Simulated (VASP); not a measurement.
A run of VASP 6.6.1:

Contents of INCAR:

```
SYSTEM = ZnF2
PREC = Accurate
ENCUT = 520
EDIFF = 1E-6
ISMEAR = 0
SIGMA = 0.02
LREAL = .False.
LASPH = .True.
NELM = 120
ALGO = Normal
ISIF = 2
LWAVE = .False.
LCHARG = .True.
LDIPOL = .True.
IDIPOL = 3
DIPOL = 0.5 0.5 0.275
GGA = PE
IVDW = 12
LELF = .True.
LVHAR = .True.
LVACPOTAV = .True.
NBANDS = 35
GGA_COMPAT = .False.
NELMDL = -8
```

Contents of KPOINTS:

```
Automatic mesh
0
Gamma
  6 6 1
  0 0 0
```

The input POSCAR:

```
ZnF2
1.0
    5.5234226816     -0.0000000059      0.0000000000
   -2.7617113357      4.7834243611      0.0000000000
    0.0000000000      0.0000000000     43.6528979200
Zn F
2 4
Direct
    0.0000000000      1.0000000000      0.1956814297
    0.0000000000      0.0000000000      0.3541102484
    0.0000000000      0.0000000000      0.2351781921
    1.0000000000      1.0000000000      0.1561804629
    0.0000000000      0.0000000000      0.3146134860
    1.0000000000      1.0000000000      0.3936112152
```

Potentials or basis: VASP PAW PBE potentials, release 64 (Zn, F).

The run is started by

```console
$ cat potpaw_PBE.64/Zn/POTCAR potpaw_PBE.64/F/POTCAR > POTCAR
$ mpirun -np 1 vasp_std > vasp.out
```

Hardware: 1 thread of Intel Xeon 8259CL, with other jobs on the host.

Question: Estimate the wall time of this run.

Answer: It took 26 min on 1 thread of Intel Xeon 8259CL, with other jobs on the host, peak memory 1.1 GiB. Counts: scf iterations 29, k points 7.
